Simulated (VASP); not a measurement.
# Si6O11 (a cell with a defect) in VASP: a series of runs

Runs on Si6O11 (a cell with a defect). Level: LDA. Tasks: single point.

Program: VASP 6.6.1. These are calculated values, not measurements. Logs are shortened: lines on timing, memory, paths and dates and some standing lists are left out, and cuts for length are marked.

### Step 1. The cell of the first run

The cell holds a defect, 17 atoms: a = 4.867 Å, b = 5.365 Å, c = 8.429 Å, α = 90.00°, β = 90.00°, γ = 90.00°.

### Step 2. Single point, LDA

Input file INCAR:

```
SYSTEM = Si6O11
  PREC = Accurate
  ENCUT = 520
  EDIFF = 1E-6
  ISMEAR = 0
  SIGMA = 0.05
  LREAL = Auto
  LASPH = .True.
  NELM = 80
  ALGO = Normal
  ISIF = 2
  LWAVE = .False.
  LCHARG = .False.
  GGA = CA
  NBANDS = 59
  NELECT = 88.0
```

Input file KPOINTS:

```
regular mesh
0
Gamma
  4 4 2
  0 0 0
```

Input file POSCAR:

```
Si6O11
1.0
   -2.4333868794      4.2147497096      0.0000000000
    0.0000000000      0.0000000000      5.3651521237
    7.3001606382      4.2147497096      0.0000000000
Si O
6 11
Direct
    0.7676536602      0.3333333333      0.2323463398
    0.2676536602      0.3333333333      0.7323463398
    0.4646926795      0.6666666667      0.0000000000
    0.9646926795      0.6666666667      0.5000000000
    0.2676536602      0.0000000000      0.2676536602
    0.7676536602      0.0000000000      0.7676536602
    0.0706884960      0.2213245393      0.2055640003
    0.5706884960      0.2213245393      0.7055640003
    0.7730017524      0.5546578727      0.3618737519
    0.2730017524      0.5546578727      0.8618737519
    0.6563097516      0.8879912060      0.9325622479
    0.2123773888      0.7615171504      0.0919112751
    0.7730017524      0.7786754607      0.6381262481
    0.6563097516      0.4453421273      0.0674377521
    0.1563097516      0.4453421273      0.5674377521
    0.5706884960      0.1120087940      0.2944359997
    0.0706884960      0.1120087940      0.7944359997
```

Potentials or basis: VASP PAW LDA potentials, release 64 (Si, O).

Command:

```sh
$ cat potpaw_LDA.64/Si/POTCAR potpaw_LDA.64/O/POTCAR > POTCAR
$ mpirun -np 1 vasp_std > vasp.out
```

OUTCAR:

```text
SYSTEM = Si6O11
   PREC = Accurate
   ENCUT = 520
   EDIFF = 1E-6
   ISMEAR = 0
   LREAL = Auto
   LASPH = .True.
   NELM = 80
   ISIF = 2
   GGA = CA
   NELECT = 88.0

 ion  position               nearest neighbor table
   1  0.768  0.333  0.232-   7 1.61  14 1.61  16 1.61   9 1.61   5 3.03   5 3.03   4 3.03   3 3.03

   2  0.268  0.333  0.732-   8 1.61  15 1.61  17 1.61  10 1.61   6 3.03   6 3.03   3 3.03   4 3.03

   3  0.465  0.667  0.000-  12 1.54  10 1.61  11 1.61  14 1.61   5 3.03   2 3.03   6 3.03   1 3.03

   4  0.965  0.667  0.500-  13 1.61   9 1.61  15 1.61   6 3.03   1 3.03   5 3.03   2 3.03
   5  0.268  0.000  0.268-  16 1.61   7 1.61  12 1.98   3 3.03   1 3.03   1 3.03   4 3.03
   6  0.768  0.000  0.768-  17 1.61  11 1.61   8 1.61  13 1.61   4 3.03   2 3.03   2 3.03   3 3.03

   7  0.071  0.221  0.206-   1 1.61   5 1.61
   8  0.571  0.221  0.706-   2 1.61   6 1.61
   9  0.773  0.555  0.362-   4 1.61   1 1.61
  10  0.273  0.555  0.862-   3 1.61   2 1.61
  11  0.656  0.888  0.933-   6 1.61   3 1.61
  12  0.212  0.762  0.092-   3 1.54   5 1.98
  13  0.773  0.779  0.638-   4 1.61   6 1.61
  14  0.656  0.445  0.067-   1 1.61   3 1.61
  15  0.156  0.445  0.567-   2 1.61   4 1.61
  16  0.571  0.112  0.294-   5 1.61   1 1.61
  17  0.071  0.112  0.794-   6 1.61   2 1.61

  LATTYP: Found a simple orthorhombic cell.
 ALAT       =     4.8667737588
 B/A-ratio  =     1.1024042599
 C/A-ratio  =     1.7320508076

  Lattice vectors:

 A1 = (  -2.4333868794,   4.2147497096,   0.0000000000)
 A2 = (   0.0000000000,   0.0000000000,   5.3651521237)
 A3 = (   7.3001606382,   4.2147497096,   0.0000000000)

Analysis of symmetry for initial positions (statically):
=====================================================================
 Subroutine PRICEL returns:
 Original cell was already a primitive cell.

 Routine SETGRP: Setting up the symmetry group for a
 simple orthorhombic supercell.

 Subroutine GETGRP returns: Found  1 space group operations
 (whereof  1 operations were pure point group operations)
 out of a pool of  8 trial point group operations.

The static configuration has the point symmetry C_1 .

Analysis of symmetry for dynamics (positions and initial velocities):
=====================================================================
 Subroutine PRICEL returns:
 Original cell was already a primitive cell.

 Routine SETGRP: Setting up the symmetry group for a
 simple orthorhombic supercell.

 Subroutine GETGRP returns: Found  1 space group operations
 (whereof  1 operations were pure point group operations)
 out of a pool of  8 trial point group operations.

The dynamic configuration has the point symmetry C_1 .

 Subroutine INISYM returns: Found  1 space group operations
 (whereof  1 operations are pure point group operations),
 and found     1 'primitive' translations

----------------------------------------------------------------------------------------

                                     Primitive cell

  volume of cell :     220.1025

  direct lattice vectors                    reciprocal lattice vectors
    -2.433386879  4.214749710  0.000000000    -0.102737465  0.177946510  0.000000000
     0.000000000  0.000000000  5.365152124     0.000000000  0.000000000  0.186388005
     7.300160638  4.214749710  0.000000000     0.102737465  0.059315503  0.000000000

  length of vectors
     4.866773759  5.365152124  8.429499419     0.205474931  0.186388005  0.118631006

  position of ions in fractional coordinates (direct lattice)
     0.767653660  0.333333333  0.232346340
     0.267653660  0.333333333  0.732346340
     0.464692679  0.666666667  1.000000000
     0.964692679  0.666666667  0.500000000
     0.267653660  0.000000000  0.267653660
     0.767653660  0.000000000  0.767653660
[... 9 lines left out ...]
     0.570688496  0.112008794  0.294436000
     0.070688496  0.112008794  0.794436000

  ion indices of the primitive-cell ions
   primitive index   ion index
                 1           1
                 2           2
                 3           3
                 4           4
                 5           5
                 6           6
[... 9 lines left out ...]
                16          16
                17          17

----------------------------------------------------------------------------------------

 KPOINTS: regular mesh

Automatic generation of k-mesh.
 Grid dimensions read from file:
 generate k-points for:    4    4    2

 Generating k-lattice:

  Cartesian coordinates                     Fractional coordinates (reciprocal lattice)
    -0.025684366  0.044486627  0.000000000     0.250000000  0.000000000  0.000000000
     0.000000000  0.000000000  0.046597001     0.000000000  0.250000000  0.000000000
     0.051368733  0.029657752  0.000000000    -0.000000000  0.000000000  0.500000000

  Length of vectors
     0.051368733  0.046597001  0.059315503

  Shift w.r.t. Gamma in fractional coordinates (k-lattice)
     0.000000000  0.000000000  0.000000000

 Subroutine IBZKPT returns following result:
 ===========================================

 Found     20 irreducible k-points:

 Following reciprocal coordinates:
            Coordinates               Weight
  0.000000  0.000000  0.000000      1.000000
  0.250000  0.000000  0.000000      2.000000
  0.500000  0.000000  0.000000      1.000000
  0.000000  0.250000  0.000000      2.000000
  0.250000  0.250000  0.000000      2.000000
  0.250000 -0.250000  0.000000      2.000000
[... 12 lines left out ...]
  0.250000  0.500000  0.500000      2.000000
  0.500000  0.500000  0.500000      1.000000
   k-points           NKPTS =     20   k-points in BZ     NKDIM =     20   number of bands    NBANDS=     59
   number of dos      NEDOS =    301   number of ions     NIONS =     17
   total plane-waves  NPLWV =  92160
   dimension x,y,z NGX =    36 NGY =   40 NGZ =   64
   dimension x,y,z NGXF=    72 NGYF=   80 NGZF=  128
   ions per type =               6  11
   NGX,Y,Z   is equivalent  to a cutoff of  12.30, 12.39, 12.62 a.u.
   NGXF,Y,Z  is equivalent  to a cutoff of  24.59, 24.79, 25.24 a.u.
 SYSTEM =  Si6O11
   PREC   = accura    normal or accurate (medium, high low for compatibility)
   ISTART =      0    job   : 0-new  1-cont  2-samecut
   ICHARG =      2    charge: 1-file 2-atom 10-const
   ISPIN  =      1    spin polarized calculation?
   LNONCOLLINEAR =      F non collinear calculations
   LSORBIT =      F    spin-orbit coupling
   LASPH  =      T    aspherical Exc in radial PAW
   ENCUT  =  520.0 eV  38.22 Ry    6.18 a.u.   9.05  9.98 15.67*2*pi/ulx,y,z
   NELM   =     80;   NELMIN=  2; NELMDL= -5     # of ELM steps
   EDIFF  = 0.1E-05   stopping-criterion for ELM
   LREAL  =      T    real-space projection
   EDIFFG = 0.1E-04   stopping-criterion for IOM
   NSW    =      0    number of steps for IOM
   IBRION =     -1    ionic relax: 0-MD 1-quasi-New 2-CG
   NFREE  =      0    steps in history (QN), initial steepest desc. (CG)
   ISIF   =      2    stress and relaxation
   ISYM   =      2    0-nonsym 1-usesym 2-fastsym
   POTIM  = 0.5000    time-step for ionic-motion
   TEBEG  =    0.0;   TEEND  =   0.0 temperature during run
   PSTRESS=    0.0 pullay stress
   NELECT =      88.0000    total number of electrons
   NUPDOWN=      -1.0000    fix difference up-down
   EMIN   =  10.00;   EMAX   =-10.00  energy-range for DOS
   EFERMI =   0.00;   METHOD = LEGACY
   ISMEAR =     0;   SIGMA  =   0.05  broadening in eV -4-tet -1-fermi 0-gaus
   EFERMI_NEDOS =   21; number of points for ismear=-14 and -15
   IALGO  =     38    algorithm
   IMIX   =      4    mixing-type and parameters
     AMIX     =   0.40;   BMIX     =  1.00
     AMIX_MAG =   1.60;   BMIX_MAG =  1.00
  volume/ion in A,a.u.               =      12.95        87.37
  Fermi-wavevector in a.u.,A,eV,Ry     =   1.206037  2.279080 19.790026  1.454526
  Thomas-Fermi vector in A             =   2.341716
   LORBIT       =      0    0 simple, 1 ext, 2 COOP (PROOUT), +10 PAW based schemes
   GGA     = CA    functional components
   LHFCALC =     F    Hartree Fock is set to
   AEXX    =    0.0000 exact exchange contribution
   IVDW    =     0    specifies the selected vdW correction
   LEPSILON=     F    determine dielectric tensor
   LRPA    =     F    only Hartree local field effects (RPA)
 non-spin polarized calculation
 Gauss-broadening in eV      SIGMA  =   0.05
  energy-cutoff  :      520.00
  volume of cell :      220.10
 maximum number of plane-waves:      5960
   NGX = 19   NGY = 19   NGZ = 31

 number of electron      88.0000001 magnetization

 Free energy of the ion-electron system (eV)
  ---------------------------------------------------
  ext. energy  EPLUGINS =         0.00000000
  ---------------------------------------------------
  free energy    TOTEN  =      -145.47226784 eV

  energy without entropy =     -145.46843449  energy(sigma->0) =     -145.47035117

 E-fermi :   1.0640     XC(G=0):  -9.6385

 val. band max:        1.0136683543   @ k =   0.5000   0.0000   0.0000
 cond. band min:       1.1013939404   @ k =   0.0000   0.0000   0.0000
 fundamental gap:      0.0877255861
 Fermi energy:         1.0639792522

 k-point     1 :       0.0000    0.0000    0.0000
  band No.  band energies     occupation
      1     -18.4360      2.00000
      2     -17.9757      2.00000
      3     -17.3691      2.00000
      4     -17.0195      2.00000
      5     -16.9518      2.00000
      6     -16.7509      2.00000
[... 48 lines left out ...]
     55      10.8462      0.00000
     56      11.3734      0.00000

 k-point     2 :       0.2500    0.0000    0.0000
  band No.  band energies     occupation
      1     -18.3069      2.00000
      2     -17.8605      2.00000
      3     -17.4503      2.00000
      4     -17.1163      2.00000
      5     -16.9615      2.00000
      6     -16.8469      2.00000
[... 48 lines left out ...]
     55      10.8192      0.00000
     56      11.1822      0.00000

 k-point     3 :       0.5000    0.0000    0.0000
  band No.  band energies     occupation
      1     -18.1082      2.00000
      2     -17.7090      2.00000
      3     -17.5380      2.00000
      4     -17.3949      2.00000
      5     -16.9511      2.00000
      6     -16.8558      2.00000
[... 936 lines left out ...]
 k-point    19 :       0.2500    0.5000    0.5000
  band No.  band energies     occupation
      1     -18.1831      2.00000
      2     -17.7672      2.00000
      3     -17.5374      2.00000
      4     -17.3541      2.00000
      5     -16.9731      2.00000
      6     -16.7967      2.00000
[... 48 lines left out ...]
     55      10.6714      0.00000
     56      11.1202      0.00000

 k-point    20 :       0.5000    0.5000    0.5000
  band No.  band energies     occupation
      1     -18.0540      2.00000
      2     -17.6409      2.00000
      3     -17.5313      2.00000
      4     -17.3837      2.00000
      5     -16.9972      2.00000
      6     -16.9086      2.00000
[... 48 lines left out ...]
     55      10.8450      0.00000
     56      10.9425      0.00000
 [bands above 56 left out]

------------------------ aborting loop because EDIFF is reached ----------------------------------------

  FORCE on cell =-STRESS in cart. coord.  units (eV):
  Direction    XX          YY          ZZ          XY          YZ          ZX
  --------------------------------------------------------------------------------------
  -------------------------------------------------------------------------------------
  Total      -15.6920699    -17.8034327    -19.4853803     -2.9997439     -2.6147968      2.9510710
  in kB     -114.2262277   -129.5953280   -141.8386160    -21.8358338    -19.0337139     21.4815324
  external PRESSURE =    -128.5533906 kB  Pullay stress =       0.0000000 kB

 VOLUME and BASIS-vectors are now :
 -----------------------------------------------------------------------------
  energy-cutoff  :      520.00
  volume of cell :      220.10
      direct lattice vectors                 reciprocal lattice vectors
    -2.433386879  4.214749710  0.000000000    -0.102737465  0.177946510  0.000000000
     0.000000000  0.000000000  5.365152124     0.000000000  0.000000000  0.186388005
     7.300160638  4.214749710  0.000000000     0.102737465  0.059315503  0.000000000

 POSITION                                       TOTAL-FORCE (eV/Angst)
 -----------------------------------------------------------------------------------
     -0.17183      4.21475      1.78838        -1.115389     -0.864469      0.706170
      4.69494      4.21475      1.78838         1.009963      0.920680     -0.429663
     -1.13078      1.95856      3.57677        -3.575166      1.082231     -1.395944
      1.30261      6.17331      3.57677         1.758863     -0.747976     -2.345236
      1.30261      2.25619      0.00000        -3.590843     -2.189443     -0.603915
      3.73600      6.47094      0.00000         1.041498      0.689665      0.916781
[... 9 lines left out ...]
      0.76072      3.64628      0.60094         1.034068     -0.698939     -1.456060
      5.62750      3.64628      0.60094        -0.441451     -0.119180      0.042416
 -----------------------------------------------------------------------------------
    total drift:                               -0.012752     -0.022745     -0.011330

  FREE ENERGIE OF THE ION-ELECTRON SYSTEM (eV)
  ---------------------------------------------------
  free  energy   TOTEN  =      -145.4722678395 eV

  energy  without entropy=     -145.4684344916  energy(sigma->0) =     -145.47035117
```

Run time: 5.2 min. Hardware: 1 thread of Intel Xeon Platinum 8375C at 2.90GHz (Ice Lake), shared host; peak memory 0.31 GiB.

Results:

```
Free energy   : -145.4723 eV
Largest force : 7.883 eV/Å
```

Forces in eV/Å, atoms in the order of the input:
```
Si  -1.115 -0.864  0.706
Si   1.010  0.921 -0.430
Si  -3.575  1.082 -1.396
Si   1.759 -0.748 -2.345
Si  -3.591 -2.189 -0.604
Si   1.041  0.690  0.917
O    0.586  0.956 -0.905
O   -0.310 -0.255  0.120
O    0.202  0.602  1.119
O   -1.149 -0.390 -0.332
O    0.080  0.071 -0.095
O    6.818  1.461  3.678
O   -1.652 -0.040  0.014
O    0.556  0.371 -0.115
O   -1.253 -0.850  1.082
O    1.034 -0.699 -1.456
O   -0.441 -0.119  0.042
```

Levels at points of the mesh, in eV from the Fermi level:
```csv
k point,band 41,band 42,band 43,band 44,band 45,band 46,band 47,band 48
"(0.00, 0.00, 0.00)",-0.92,-0.54,-0.30,-0.11,0.04,3.86,6.01,6.26
"(0.50, 0.00, 0.00)",-0.72,-0.46,-0.16,-0.05,0.04,3.64,6.13,6.46
"(0.00, 0.50, 0.00)",-0.88,-0.37,-0.34,-0.13,0.13,3.73,5.72,6.80
"(0.50, 0.50, 0.00)",-0.94,-0.67,-0.47,-0.34,0.23,3.88,6.04,6.88
"(0.00, 0.00, 0.50)",-0.89,-0.60,-0.22,-0.08,0.11,3.76,5.96,6.62
"(0.50, 0.00, 0.50)",-0.71,-0.46,-0.19,-0.05,0.08,3.67,6.16,6.46
"(0.00, 0.50, 0.50)",-0.88,-0.45,-0.38,-0.08,0.09,3.71,5.76,6.83
"(0.50, 0.50, 0.50)",-0.84,-0.64,-0.34,-0.30,0.11,3.88,6.08,6.91
```

Caveat: the cell carries a net charge on a neutralising background, which shifts energy and pressure; the cell differs from its parent crystal (atoms taken out, atom 12 moved -0.125 of the way to it and -0.375 Å across, host rigid); the cell is charged against a uniform background, so pressure and absolute levels hang on convention.

### Step 3. Single point, LDA

Input file INCAR:

```
SYSTEM = Si6O11
ALGO = Normal ; EDIFF = 1E-6
ENCUT = 520 ; ISIF = 2
ISMEAR = 0 ; LASPH = .True.
LCHARG = .False. ; LREAL = Auto
LWAVE = .False. ; NBANDS = 59
NELECT = 88.0 ; NELM = 100
PREC = Accurate ; SIGMA = 0.05
```

Input file KPOINTS:

```
k-points
0
Gamma
  4 4 2
  0 0 0
```

Changes to POSCAR since step 2:

```diff
@@ -19,3 +19,3 @@
     0.6563097516      0.8879912060      0.9325622479
-    0.2123773888      0.7615171504      0.0919112751
+    0.2939693280      0.8083336250      0.2180088968
     0.7730017524      0.7786754607      0.6381262481
```

Potentials or basis: VASP PAW LDA potentials, release 64 (Si, O).

Command:

```sh
$ cat potpaw_LDA.64/Si/POTCAR potpaw_LDA.64/O/POTCAR > POTCAR
$ mpirun -np 1 vasp_std > vasp.out
```

Run time: 5.6 min. Hardware: 1 thread of Intel Xeon Platinum 8375C at 2.90GHz (Ice Lake), shared host; peak memory 0.31 GiB.

The run converged. Its results:

```yaml
Free_energy: -136.1259 eV
Largest_force: 68.062 eV/Å
```

Forces on the atoms (eV/Å):
```
Si   -0.177  -1.058  -0.223
Si    0.912   1.384  -0.750
Si   -0.644   0.645  -0.970
Si    2.764  -1.446  -3.768
Si   21.222   6.486  61.970
Si    0.779   0.321   1.806
O     0.693   0.809  -0.765
O    -0.232  -0.216   0.002
O     0.272   1.207   1.630
O     1.145   0.485   1.120
O     1.620  -0.245  -0.520
O   -26.113  -7.951 -62.348
O    -1.940   0.016  -0.100
O     0.500  -0.312   0.591
O    -1.358  -0.953   1.426
O     0.891   0.995   1.039
O    -0.335  -0.166  -0.139
```

Levels at points of the mesh, in eV from the Fermi level:
| k point | band 41 | band 42 | band 43 | band 44 | band 45 | band 46 | band 47 | band 48 |
| --- | --- | --- | --- | --- | --- | --- | --- | --- |
| (0.00, 0.00, 0.00) | -1.02 | -0.85 | -0.59 | -0.25 | 0.22 | 4.03 | 5.15 | 6.43 |
| (0.50, 0.00, 0.00) | -1.12 | -0.97 | -0.56 | -0.36 | 0.47 | 4.16 | 5.22 | 6.55 |
| (0.00, 0.50, 0.00) | -0.98 | -0.88 | -0.66 | -0.22 | 0.53 | 4.17 | 4.76 | 6.97 |
| (0.50, 0.50, 0.00) | -1.18 | -0.93 | -0.89 | -0.74 | 0.54 | 4.15 | 5.05 | 6.86 |
| (0.00, 0.00, 0.50) | -1.03 | -0.82 | -0.59 | -0.25 | 0.40 | 3.80 | 5.24 | 6.43 |
| (0.50, 0.00, 0.50) | -1.15 | -0.95 | -0.56 | -0.38 | 0.41 | 4.28 | 5.15 | 6.59 |
| (0.00, 0.50, 0.50) | -0.99 | -0.89 | -0.72 | -0.22 | 0.57 | 4.11 | 4.83 | 6.96 |
| (0.50, 0.50, 0.50) | -1.10 | -0.89 | -0.85 | -0.64 | 0.45 | 4.16 | 5.13 | 6.85 |

Caveat: the cell carries a net charge on a neutralising background, which shifts energy and pressure; the cell differs from its parent crystal (atoms taken out, atom 12 moved 0.250 of the way to it and +0.250 Å across, host rigid); the cell is charged against a uniform background, so pressure and absolute levels hang on convention; atoms lie so close that the PAW spheres overlap strongly, which falsifies energies and pressures.

(Continued in part 2 of 2.)
